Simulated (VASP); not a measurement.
Input of a VASP 6.6.1 run:

The input INCAR:

```
  PREC = Accurate
  ENCUT = 500
  EDIFF = 1E-6
  ISMEAR = 0
  SIGMA = 0.1
  LREAL = False
  LASPH = True
  NELM = 120
  ALGO = Normal
  ISIF = 2
  LWAVE = False
  LCHARG = True
  GGA = PE
  IVDW = 13
  LELF = True
  LVHAR = True
  NBANDS = 24
  GGA_COMPAT = False
```

KPOINTS

```
regular mesh
0
Gamma
  12 12 12
```

The input POSCAR:

```
Ge2Sb
1.0
    0.0000000000      3.3647351787      3.3647351787
    3.3647351787      0.0000000000      3.3647351787
    3.3647351787      3.3647351787      0.0000000000
Ge Sb
2 1
Direct
    0.2500000000      0.2500000000      0.2500000000
    0.5000000000      0.5000000000      0.5000000000
    0.0000000000      0.0000000000      0.0000000000
```

Potentials or basis: VASP PAW PBE potentials, release 64 (Ge_d, Sb).

The run is started by

```sh
$ cat potpaw_PBE.64/Ge_d/POTCAR potpaw_PBE.64/Sb/POTCAR > POTCAR
$ mpirun -np 1 vasp_std > vasp.out
```

Q: Estimate the band gap on the k mesh.

A: Zero (an odd number of electrons rules out a gap without spin polarisation).

Q: What does it give for the dispersion energy per atom?

A: -0.390 eV.

Caveat: spin-orbit coupling is left out, which moves the levels of the heavy elements; an odd number of electrons without spin polarisation forces a metal; a magnetic or distorted state may lie lower.

Timing: the PBE+D4 single point behind this (3 atoms in its input) took 2.2 min (wall time) on one MPI rank of Intel Xeon (Emerald Rapids). The host was shared with other jobs, which can slow a run.
